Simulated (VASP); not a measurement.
# Co (P6_3/mmc) in VASP: a series of runs

Co is run at these levels: PBEsol; tasks: single point.

All numbers are computed with VASP 6.6.1; they aren't measurements. Logs are shortened: lines on timing, memory, paths and dates and some standing lists are left out, and cuts for length are marked.

## 1. The cell of the first run

It takes space group P6_3/mmc (No. 194, hexagonal). The conventional cell has a = 2.414 Å, b = 2.414 Å, c = 7.859 Å, α = 90.00°, β = 90.00°, γ = 120.00°. Within 3.2 Å of Co (site symmetry -3m) lie 12 Co at 2.41 Å. Co (site symmetry -6m2) has 12 Co at 2.41 Å within 3.2 Å.

## 2. Single point, PBEsol

Input file INCAR:

```
SYSTEM = Co
ALGO = Normal ; EDIFF = 1E-7
ENCUT = 520 ; GGA = PS
ISIF = 2 ; ISMEAR = -1
LASPH = .True. ; LCHARG = .False.
LREAL = .False. ; LWAVE = .False.
NBANDS = 26 ; NELM = 100
PREC = Accurate ; SIGMA = 0.1
```

Input file KPOINTS:

```
k-points
0
Gamma
  14 14 4
  0 0 0
```

Input file POSCAR:

```
Co
1.0
    2.4144563129      0.0000000000      0.0000000000
   -1.2072281565      2.0909805033      0.0000000000
    0.0000000000      0.0000000000      7.8594283610
Co
4
Direct
    1.0000000000      1.0000000000      1.0000000000
    1.0000000000      1.0000000000      0.5000000000
    0.3333333333      0.6666666667      0.2500000000
    0.6666666667      0.3333333333      0.7500000000
```

Potentials or basis: VASP PAW PBE potentials, release 64 (Co).

Command:

```sh
> cat potpaw_PBE.64/Co/POTCAR > POTCAR
> mpirun -np 1 vasp_std > vasp.out
```

OUTCAR:

```text
SYSTEM = Co
   EDIFF = 1E-7
   ENCUT = 520
   GGA = PS
   ISIF = 2
   ISMEAR = -1
   LASPH = .True.
   LREAL = .False.
   NELM = 100
   PREC = Accurate

 ion  position               nearest neighbor table
   1  0.000  0.000  0.000-   3 2.41   4 2.41   4 2.41   3 2.41   4 2.41   3 2.41
   2  0.000  0.000  0.500-   3 2.41   4 2.41   4 2.41   3 2.41   4 2.41   3 2.41
   3  0.333  0.667  0.250-   1 2.41   2 2.41   1 2.41   2 2.41   1 2.41   2 2.41
   4  0.667  0.333  0.750-   1 2.41   2 2.41   1 2.41   2 2.41   1 2.41   2 2.41

  LATTYP: Found a hexagonal cell.
 ALAT       =     2.4144563129
 C/A-ratio  =     3.2551545120

  Lattice vectors:

 A1 = (   2.4144563129,   0.0000000000,   0.0000000000)
 A2 = (  -1.2072281565,   2.0909805033,   0.0000000000)
 A3 = (   0.0000000000,   0.0000000000,   7.8594283610)

Analysis of symmetry for initial positions (statically):
=====================================================================
 Subroutine PRICEL returns:
 Original cell was already a primitive cell.

 Routine SETGRP: Setting up the symmetry group for a
 hexagonal supercell.

 Subroutine GETGRP returns: Found 24 space group operations
 (whereof 12 operations were pure point group operations)
 out of a pool of 24 trial point group operations.

The static configuration has the point symmetry D_3d.
 The point group associated with its full space group is D_6h.

Analysis of symmetry for dynamics (positions and initial velocities):
=====================================================================
 Subroutine PRICEL returns:
 Original cell was already a primitive cell.

 Routine SETGRP: Setting up the symmetry group for a
 hexagonal supercell.

 Subroutine GETGRP returns: Found 24 space group operations
 (whereof 12 operations were pure point group operations)
 out of a pool of 24 trial point group operations.

The dynamic configuration has the point symmetry D_3d.
 The point group associated with its full space group is D_6h.

 Subroutine INISYM returns: Found 24 space group operations
 (whereof 12 operations are pure point group operations),
 and found     1 'primitive' translations

----------------------------------------------------------------------------------------

                                     Primitive cell

  volume of cell :      39.6790

  direct lattice vectors                    reciprocal lattice vectors
     2.414456313  0.000000000  0.000000000     0.414171917  0.239122268  0.000000000
    -1.207228157  2.090980503  0.000000000     0.000000000  0.478244536  0.000000000
     0.000000000  0.000000000  7.859428361     0.000000000  0.000000000  0.127235717

  length of vectors
     2.414456313  2.414456313  7.859428361     0.478244536  0.478244536  0.127235717

  position of ions in fractional coordinates (direct lattice)
     0.000000000  0.000000000  0.000000000
     0.000000000  0.000000000  0.500000000
     0.333333333  0.666666667  0.250000000
     0.666666667  0.333333333  0.750000000

  ion indices of the primitive-cell ions
   primitive index   ion index
                 1           1
                 2           2
                 3           3
                 4           4

----------------------------------------------------------------------------------------

 KPOINTS: k-points

Automatic generation of k-mesh.
 Grid dimensions read from file:
 generate k-points for:   14   14    4

 Generating k-lattice:

  Cartesian coordinates                     Fractional coordinates (reciprocal lattice)
     0.029583708  0.017080162  0.000000000     0.071428571  0.000000000  0.000000000
     0.000000000  0.034160324  0.000000000     0.000000000  0.071428571  0.000000000
     0.000000000  0.000000000  0.031808929     0.000000000  0.000000000  0.250000000

  Length of vectors
     0.034160324  0.034160324  0.031808929

  Shift w.r.t. Gamma in fractional coordinates (k-lattice)
     0.000000000  0.000000000  0.000000000

 Subroutine IBZKPT returns following result:
 ===========================================

 Found     72 irreducible k-points:

 Following reciprocal coordinates:
            Coordinates               Weight
  0.000000  0.000000  0.000000      1.000000
  0.071429  0.000000  0.000000      6.000000
  0.142857  0.000000  0.000000      6.000000
  0.214286  0.000000  0.000000      6.000000
  0.285714  0.000000  0.000000      6.000000
  0.357143 -0.000000  0.000000      6.000000
[... 16 lines left out ...]
  0.285714  0.285714  0.000000      6.000000
  0.357143  0.285714  0.000000      6.000000
 [... further k-points ...]
   k-points           NKPTS =     72   k-points in BZ     NKDIM =     72   number of bands    NBANDS=     26
   number of dos      NEDOS =    301   number of ions     NIONS =      4
   total plane-waves  NPLWV =  19440
   dimension x,y,z NGX =    18 NGY =   18 NGZ =   60
   dimension x,y,z NGXF=    36 NGYF=   36 NGZF=  120
   ions per type =               4
   NGX,Y,Z   is equivalent  to a cutoff of  12.39, 12.39, 12.69 a.u.
   NGXF,Y,Z  is equivalent  to a cutoff of  24.79, 24.79, 25.38 a.u.
 SYSTEM =  Co
   PREC   = accura    normal or accurate (medium, high low for compatibility)
   ISTART =      0    job   : 0-new  1-cont  2-samecut
   ICHARG =      2    charge: 1-file 2-atom 10-const
   ISPIN  =      1    spin polarized calculation?
   LNONCOLLINEAR =      F non collinear calculations
   LSORBIT =      F    spin-orbit coupling
   LASPH  =      T    aspherical Exc in radial PAW
   ENCUT  =  520.0 eV  38.22 Ry    6.18 a.u.   4.49  4.49 14.61*2*pi/ulx,y,z
   NELM   =    100;   NELMIN=  2; NELMDL= -5     # of ELM steps
   EDIFF  = 0.1E-06   stopping-criterion for ELM
   LREAL  =      F    real-space projection
   EDIFFG = 0.1E-05   stopping-criterion for IOM
   NSW    =      0    number of steps for IOM
   IBRION =     -1    ionic relax: 0-MD 1-quasi-New 2-CG
   NFREE  =      0    steps in history (QN), initial steepest desc. (CG)
   ISIF   =      2    stress and relaxation
   ISYM   =      2    0-nonsym 1-usesym 2-fastsym
   POTIM  = 0.5000    time-step for ionic-motion
   TEBEG  =    0.0;   TEEND  =   0.0 temperature during run
   PSTRESS=    0.0 pullay stress
   NELECT =      36.0000    total number of electrons
   NUPDOWN=      -1.0000    fix difference up-down
   EMIN   =  10.00;   EMAX   =-10.00  energy-range for DOS
   EFERMI =   0.00;   METHOD = LEGACY
   ISMEAR =    -1;   SIGMA  =   0.10  broadening in eV -4-tet -1-fermi 0-gaus
   EFERMI_NEDOS =   21; number of points for ismear=-14 and -15
   IALGO  =     38    algorithm
   IMIX   =      4    mixing-type and parameters
     AMIX     =   0.40;   BMIX     =  1.00
     AMIX_MAG =   1.60;   BMIX_MAG =  1.00
  volume/ion in A,a.u.               =       9.92        66.94
  Fermi-wavevector in a.u.,A,eV,Ry     =   1.584853  2.994937 34.174543  2.511758
  Thomas-Fermi vector in A             =   2.684407
   LORBIT       =      0    0 simple, 1 ext, 2 COOP (PROOUT), +10 PAW based schemes
   GGA     = PS    functional components
   LHFCALC =     F    Hartree Fock is set to
   AEXX    =    0.0000 exact exchange contribution
   IVDW    =     0    specifies the selected vdW correction
   LEPSILON=     F    determine dielectric tensor
   LRPA    =     F    only Hartree local field effects (RPA)
 non-spin polarized calculation
  energy-cutoff  :      520.00
  volume of cell :       39.68
 maximum number of plane-waves:      1093
 NGX is ok and might be reduce to    18
   NGX =  9   NGY =  9   NGZ = 29

 number of electron      36.0000002 magnetization

 Free energy of the ion-electron system (eV)
  ---------------------------------------------------
  ext. energy  EPLUGINS =         0.00000000
  ---------------------------------------------------
  free energy    TOTEN  =       -30.45227924 eV

  energy without entropy =      -30.14496699  energy(sigma->0) =      -30.29862312

 E-fermi :  11.3430     XC(G=0): -14.1372

 val. band max:       11.3393901929   @ k =   0.2857   0.0714   0.0000
 cond. band min:      11.3440737165   @ k =   0.3571   0.2857   0.2500
 fundamental gap:      0.0046835237
 Fermi energy:        11.3430462661

 k-point     1 :       0.0000    0.0000    0.0000
  band No.  band energies     occupation
      1       1.9098      2.00000
      2       4.3030      2.00000
      3       4.3052      2.00000
      4       6.2037      2.00000
      5       8.8133      2.00000
      6       8.8254      2.00000
[... 18 lines left out ...]
     25      18.8883      0.00000
     26      27.4386      0.00000

 k-point     2 :       0.0714    0.0000    0.0000
  band No.  band energies     occupation
      1       2.1030      2.00000
      2       4.4689      2.00000
      3       4.4714      2.00000
      4       6.3346      2.00000
      5       8.6802      2.00000
      6       8.7588      2.00000
[... 18 lines left out ...]
     25      18.9058      0.00000
     26      27.5803      0.00000

 k-point     3 :       0.1429    0.0000    0.0000
  band No.  band energies     occupation
      1       2.6674      2.00000
      2       4.9328      2.00000
      3       4.9363      2.00000
      4       6.6859      2.00000
      5       8.4143      2.00000
      6       8.5945      2.00000
[... 18 lines left out ...]
     25      18.9702      0.00000
     26      27.9477      0.00000

 k-point     4 :       0.2143    0.0000    0.0000
  band No.  band energies     occupation
      1       3.5506      2.00000
      2       5.5677      2.00000
      3       5.5732      2.00000
      4       7.1010      2.00000
      5       8.1795      2.00000
      6       8.2841      2.00000
[... 18 lines left out ...]
     25      19.1073      0.00000
     26      26.7205      0.00000

 k-point     5 :       0.2857    0.0000    0.0000
  band No.  band energies     occupation
      1       4.6364      2.00000
      2       6.1084      2.00000
      3       6.1088      2.00000
      4       7.2626      2.00000
      5       7.8862      2.00000
      6       8.0669      2.00000
[... 18 lines left out ...]
     25      19.2770      0.00000
     26      23.6780      0.00000

 k-point     6 :       0.3571   -0.0000    0.0000
  band No.  band energies     occupation
      1       5.6691      2.00000
      2       6.2966      2.00000
      3       6.3696      2.00000
      4       7.1372      2.00000
      5       7.6608      2.00000
      6       7.8441      2.00000
[... 427 lines left out ...]
 k-point    21 :       0.2857    0.2143    0.0000
  band No.  band energies     occupation
      1       6.8589      2.00000
      2       6.9554      2.00000
      3       7.1237      2.00000
      4       7.4564      2.00000
      5       7.5061      2.00000
      6       7.8220      2.00000
[... 18 lines left out ...]
     25      20.9474      0.00000
     26      21.2659      0.00000

 k-point    22 :       0.3571    0.2143    0.0000
  band No.  band energies     occupation
      1       6.9169      2.00000
      2       6.9692      2.00000
      3       7.3534      2.00000
      4       7.6411      2.00000
      5       7.6922      2.00000
      6       7.7928      2.00000
[... 18 lines left out ...]
     25      20.1268      0.00000
     26      20.2214      0.00000

 k-point    23 :       0.2857    0.2857    0.0000
  band No.  band energies     occupation
      1       7.3030      2.00000
      2       7.3222      2.00000
      3       7.3697      2.00000
      4       7.4656      2.00000
      5       7.6735      2.00000
      6       7.7492      2.00000
[... 18 lines left out ...]
     25      19.0772      0.00000
     26      20.7277      0.00000

 k-point    24 :       0.3571    0.2857    0.0000
  band No.  band energies     occupation
      1       7.3090      2.00000
      2       7.4304      2.00000
      3       7.6208      2.00000
      4       7.6278      2.00000
      5       7.7690      2.00000
      6       7.8257      2.00000
[... 18 lines left out ...]
     25      18.6999      0.00000
     26      19.5149      0.00000

 [... further k-points ...]
[... 5 lines left out ...]
  --------------------------------------------------------------------------------------
  -------------------------------------------------------------------------------------
  Total       -0.2650894     -0.2650894     -0.2700995      0.0000000      0.0000000      0.0000000
  in kB      -10.7039164    -10.7039164    -10.9062169      0.0000000      0.0000000      0.0000000
  external PRESSURE =     -10.7713499 kB  Pullay stress =       0.0000000 kB

 VOLUME and BASIS-vectors are now :
 -----------------------------------------------------------------------------
  energy-cutoff  :      520.00
  volume of cell :       39.68
      direct lattice vectors                 reciprocal lattice vectors
     2.414456313  0.000000000  0.000000000     0.414171917  0.239122268  0.000000000
    -1.207228157  2.090980503  0.000000000     0.000000000  0.478244536  0.000000000
     0.000000000  0.000000000  7.859428361     0.000000000  0.000000000  0.127235717

 POSITION                                       TOTAL-FORCE (eV/Angst)
 -----------------------------------------------------------------------------------
      0.00000      0.00000      0.00000         0.000000      0.000000      0.000000
      0.00000      0.00000      3.92971         0.000000      0.000000      0.000000
     -0.00000      1.39399      1.96486        -0.000000     -0.000000     -0.000000
      1.20723      0.69699      5.89457         0.000000     -0.000000     -0.000000
 -----------------------------------------------------------------------------------
    total drift:                                0.000000     -0.000000      0.000000

  FREE ENERGIE OF THE ION-ELECTRON SYSTEM (eV)
  ---------------------------------------------------
  free  energy   TOTEN  =       -30.4522792408 eV

  energy  without entropy=      -30.1449669929  energy(sigma->0) =      -30.29862312
```

Run time: 31 s. Hardware: 1 thread of Intel Xeon 6975P-C (Granite Rapids), shared host; peak memory 0.18 GiB.

Results:

| Item | Value |
| --- | --- |
| Free energy | -30.4523 eV |
| Pressure | -1.1 GPa |
| Band gap on the k mesh | zero (band 18 reaches 11.81 eV, above the bottom of band 19 at 10.60 eV) |

Levels at points of the mesh, in eV from the Fermi level:
| k point | band 15 | band 16 | band 17 | band 18 | band 19 | band 20 | band 21 | band 22 |
| --- | --- | --- | --- | --- | --- | --- | --- | --- |
| (0.00, 0.00, 0.00) | -1.72 | -0.90 | -0.90 | -0.50 | -0.50 | -0.20 | -0.20 | -0.20 |
| (0.50, 0.00, 0.00) | 0.35 | 0.38 | 0.41 | 0.46 | 0.51 | 0.51 | 0.54 | 1.62 |
| (0.00, 0.00, 0.50) | -1.70 | -1.70 | -0.69 | -0.69 | -0.69 | -0.69 | 0.08 | 0.08 |
| (0.50, 0.00, 0.50) | -0.04 | -0.04 | 0.36 | 0.36 | 0.49 | 0.49 | 1.97 | 1.97 |

Caveat: the PAW data sets were made with another functional, which shifts forces and pressure a little; the run has no spin polarisation.

## 3. Single point, PBEsol (volume scaled by 1.04)

Input file INCAR:

```
SYSTEM = Co
  ALGO = Normal
  EDIFF = 1E-7
  ENCUT = 520
  GGA = PS
  ISIF = 2
  ISMEAR = -1
  LASPH = .True.
  LCHARG = .False.
  LREAL = .False.
  LWAVE = .False.
  NBANDS = 26
  NELM = 100
  PREC = Accurate
  SIGMA = 0.1
```

Input file KPOINTS:

```
k-points
0
Gamma
  17 17 5
  0 0 0
```

Input file POSCAR:

```
Co
1.0
    2.4462291186      0.0000000000      0.0000000000
   -1.2231145593      2.1184965601      0.0000000000
    0.0000000000      0.0000000000      7.9628537526
Co
4
Direct
    1.0000000000      1.0000000000      1.0000000000
    1.0000000000      1.0000000000      0.5000000000
    0.3333333333      0.6666666667      0.2500000000
    0.6666666667      0.3333333333      0.7500000000
```

Potentials or basis: VASP PAW PBE potentials, release 64 (Co).

Command:

```sh
> cat potpaw_PBE.64/Co/POTCAR > POTCAR
> mpirun -np 1 vasp_std > vasp.out
```

Wall time 42 s (1 thread of Intel Xeon 6975P-C (Granite Rapids), shared host); peak memory 0.2 GiB.

The run converged. Its results:

| Item | Value |
| --- | --- |
| Free energy | -30.3923 eV |
| Pressure | -11.0 GPa |
| Band gap on the k mesh | zero (band 18 reaches 11.09 eV, above the bottom of band 19 at 10.08 eV) |

Stress tensor (GPa, compression positive):
```
-10.94   0.00   0.00
  0.00 -10.94   0.00
  0.00   0.00 -11.05
```

Levels at points of the mesh, in eV from the Fermi level:
| k point | band 15 | band 16 | band 17 | band 18 | band 19 | band 20 |
| --- | --- | --- | --- | --- | --- | --- |
| (0.00, 0.00, 0.00) | -1.63 | -0.85 | -0.85 | -0.47 | -0.47 | -0.19 |

Caveat: the PAW data sets were made with another functional, which shifts forces and pressure a little; the run has no spin polarisation.
